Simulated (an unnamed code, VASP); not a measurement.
# Cd: VASP beside the unnamed code

Contents of INCAR:

```
SYSTEM = Cd
PREC = Accurate ; ENCUT = 520
EDIFF = 1E-6 ; ISMEAR = 0
SIGMA = 0.15 ; LREAL = .FALSE.
LASPH = .TRUE. ; NELM = 100
ALGO = Fast ; ISIF = 2
LWAVE = .FALSE. ; LCHARG = .TRUE.
GGA = PE ; LELF = .TRUE.
LVHAR = .TRUE. ; NBANDS = 12
```

The input KPOINTS:

```
Automatic mesh
0
G
  18 18 18
  0 0 0
```

POSCAR

```
Cd
1.0
    0.0000000000      2.1771617082      2.3519877934
    2.1771617082      0.0000000000      2.3519877934
    2.1771617082      2.1771617082      0.0000000000
Cd
1
Direct
    0.0000000000      0.0000000000      0.0000000000
```

Input for the unnamed code:

```yaml
crystal:
  lattice:
    - [0.0, 2.1771617082, 2.3519877934]
    - [2.1771617082, 0.0, 2.3519877934]
    - [2.1771617082, 2.1771617082, 0.0]
  atoms:
    - { symbol: Cd, position: [0.0, 0.0, 0.0] }
basis:
  ecutwfc: 420
kpoints:
  mp_grid: { grid: [18, 18, 18] }
hamiltonian:
  xc: pbe
scf:
  occupations: { method: gaussian, width: 0.15 }
output:
  forces: true
  stress: true
  eigenvalues: true
```

Alike in both runs: task single point; functional PBE; k mesh 18 × 18 × 18; occupations gaussian, width 0.15 eV; no spin polarisation.

```csv
,VASP,unnamed code
version,VASP 6.6.1,unnamed code
potentials or method,"VASP PAW PBE potentials, release 64 (Cd)","scalar-relativistic, plane waves, PAW"
plane-wave cutoff (eV),520,420
valence electrons in the cell,12,20
```

The unnamed code gave:

| Property | Result |
| --- | --- |
| gap on the k mesh at the Fermi level (eV) | none |
| pressure (GPa) | 1.3 |
| traceless stress, the component that is largest in VASP (GPa) | -2.09 |

Problem. Which values does VASP return?

Solution. gap on the k mesh at the Fermi level (eV): none; pressure (GPa): 1.6; traceless stress, the component that is largest in VASP (GPa): -2.11.

A gap of «none» marks a metal or a gap that the smearing closes. With one functional, cell and mesh, what is left measures potentials, basis and numerics. VASP's potentials hold 12 valence electrons a cell and the unnamed code's 20, so a difference there can come from the potentials and not from the codes.

Cost of the runs:

|  | VASP | unnamed code |
| --- | --- | --- |
| wall time | not given | 5.2 s |
| run on | 1 core | 1 thread |
| processor | AMD EPYC 7R13 | Arm Neoverse V2 |
| launch command | `mpirun -np 1 vasp_std > vasp.out` | `dft run input.yaml --threads 1 --pin off --max-ram 2048MiB --backend cpu --events-out ev --progress --plain --runs-dir out` |

Each run was timed once on a host shared with other jobs, which can slow it. A run may also have computed things that aren't shown. The unnamed code was a development build. These times show the scale of the cost.
